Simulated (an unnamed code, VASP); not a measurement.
# Two plane-wave programs on SiC

Contents of INCAR:

```
SYSTEM = SiC
ALGO = Normal ; EDIFF = 1E-6
ENCUT = 600 ; GGA = PE
GGA_COMPAT = .FALSE. ; ISIF = 2
ISMEAR = 0 ; LASPH = .TRUE.
LCHARG = .FALSE. ; LREAL = .FALSE.
LWAVE = .FALSE. ; NBANDS = 11
NELM = 120 ; PREC = Accurate
SIGMA = 0.05
```

KPOINTS

```
k-points
0
G
  10 10 10
  0 0 0
```

Contents of POSCAR:

```
SiC
1.0
    0.0000000000      2.1022643453      2.2719783940
    2.1953333397      0.0000000000      2.2719783940
    2.1953333397      2.1022643453      0.0000000000
Si C
1 1
Direct
    0.0000000000      0.0000000000      0.0000000000
    0.7500000000      0.7500000000      0.7500000000
```

Input for the unnamed code:

```yaml
crystal:
  lattice:
    - [0.0, 2.1022643453, 2.271978394]
    - [2.1953333397, 0.0, 2.271978394]
    - [2.1953333397, 2.1022643453, 0.0]
  atoms:
    - { symbol: Si, position: [0.0, 0.0, 0.0] }
    - { symbol: C, position: [0.75, 0.75, 0.75] }
basis:
  ecutwfc: 520.0
kpoints:
  mp_grid: { grid: [10, 10, 10] }
hamiltonian:
  xc: pbe
scf:
  occupations: { method: gaussian, width: 0.05 }
output:
  forces: true
  stress: true
  eigenvalues: true
```

Change from the starting cell: strain +e along x and -e along y -0.0175, strain +e along z and -e/2 along x and y -0.0400.

Alike in both runs: task single point; functional PBE; k mesh 10 × 10 × 10; occupations gaussian, width 0.05 eV; no spin polarisation.

|  | VASP | unnamed code |
| --- | --- | --- |
| version | VASP 6.6.1 | unnamed code |
| potentials or method | VASP PAW PBE potentials, release 64 (Si, C), cutoff 600 eV | scalar-relativistic, plane waves, PAW |
| valence electrons in the cell | 8 | 8 |

The unnamed code gave:

```
gap on the k mesh at the Fermi level (eV)                     : 0.78
least direct gap on the mesh (eV)                             : 4.45
pressure (GPa)                                                : 0.0
traceless stress, the component that is largest in VASP (GPa) : -10.22
```

Task: Which values does VASP return?

Result: gap on the k mesh at the Fermi level (eV): 0.77; least direct gap on the mesh (eV): 4.45; pressure (GPa): -0.2; traceless stress, the component that is largest in VASP (GPa): -10.25.

Run times:

- unnamed code: 1.8 s of wall time on 1 thread of an Intel Xeon 6975P-C (Granite Rapids), started by `dft run input.yaml --threads 1 --pin off --max-ram 2048MiB --backend cpu --events-out ev --progress --plain --runs-dir out`.

Each run was timed once on a shared host, so it is rough. A time includes anything else that the run computed. The unnamed code was a development build.
